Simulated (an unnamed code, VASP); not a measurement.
## Cd in VASP and in the unnamed code

```
Cd
1.0
    -1.67189    1.67189    1.67189
     1.67189   -1.67189    1.67189
     1.67189    1.67189   -1.67189
Cd
1
Direct
  0.00000 0.00000 0.00000
```

Change from the starting cell: volume scaled by 0.92, LAPW.

Alike in both runs: task single point; functional LDA; k mesh 15 × 15 × 15; occupations fermi-dirac, width 0.1 eV; no spin polarisation.

|  | VASP | unnamed code |
| --- | --- | --- |
| version | VASP 6.6.1 | unnamed code |
| potentials or method | VASP PAW LDA potentials, release 64 (Cd), cutoff 520 eV | all-electron LAPW, scalar-relativistic |

|  | VASP | unnamed code | unnamed code less VASP |
| --- | --- | --- | --- |
| pressure (GPa) | 7.6 | 6.7 | -0.85 |

LDA's correlation is that of Perdew and Zunger in VASP and of Perdew and Wang (1992) in the unnamed code. The unnamed code ran all-electron here, and VASP with PAW potentials.

Run times:

|  | VASP | unnamed code |
| --- | --- | --- |
| wall time | not given | 8.5 s |
| run on | 1 core | 1 thread |
| processor | Intel Xeon Platinum 8488C (Sapphire Rapids) | Arm Neoverse V1 |
| launch command | `mpirun -np 1 vasp_std > vasp.out` | `dft run input.yaml --threads 1 --pin off --max-ram 2048MiB --backend cpu --events-out ev --progress --plain --runs-dir out` |

Each run was timed once on a host shared with other jobs, which can slow it. A run may also have computed things that aren't shown. The unnamed code was a development build. These times show the scale of the cost.
